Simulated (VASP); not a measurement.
A run of VASP 6.6.1:

Contents of INCAR:

```
PREC = Accurate
ENCUT = 420
EDIFF = 1E-8
ISMEAR = -1
SIGMA = 0.03
LREAL = False
LASPH = True
NELM = 120
ALGO = Normal
ISIF = 2
LWAVE = False
LCHARG = False
GGA = PS
LEFG = True
NBANDS = 16
GGA_COMPAT = False
```

Contents of KPOINTS:

```
regular mesh
0
Gamma
  14 14 11
```

Contents of POSCAR:

```
TiB2
1.0
    2.9882580721      0.0000000000      0.0000000000
   -1.4941290361      2.5879074035      0.0000000000
    0.0000000000      0.0000000000      3.1847676243
Ti B
1 2
Direct
    0.0000000000      0.0000000000      0.0000000000
    0.3333333333      0.6666666667      0.5000000000
    0.6666666667      0.3333333333      0.5000000000
```

Potentials or basis: VASP PAW PBE potentials, release 64 (Ti_sv, B).

Command:

```sh
$ cat potpaw_PBE.64/Ti_sv/POTCAR potpaw_PBE.64/B/POTCAR > POTCAR
$ mpirun -np 1 vasp_std > vasp.out
```

Hardware: 1 thread of Intel Xeon 8481C (shared host).

Estimate the wall time of this run.

Wall time 57 s on 1 thread of Intel Xeon 8481C, with other jobs on the host, peak memory 0.16 GiB. Counts: scf iterations 16, k points 144.
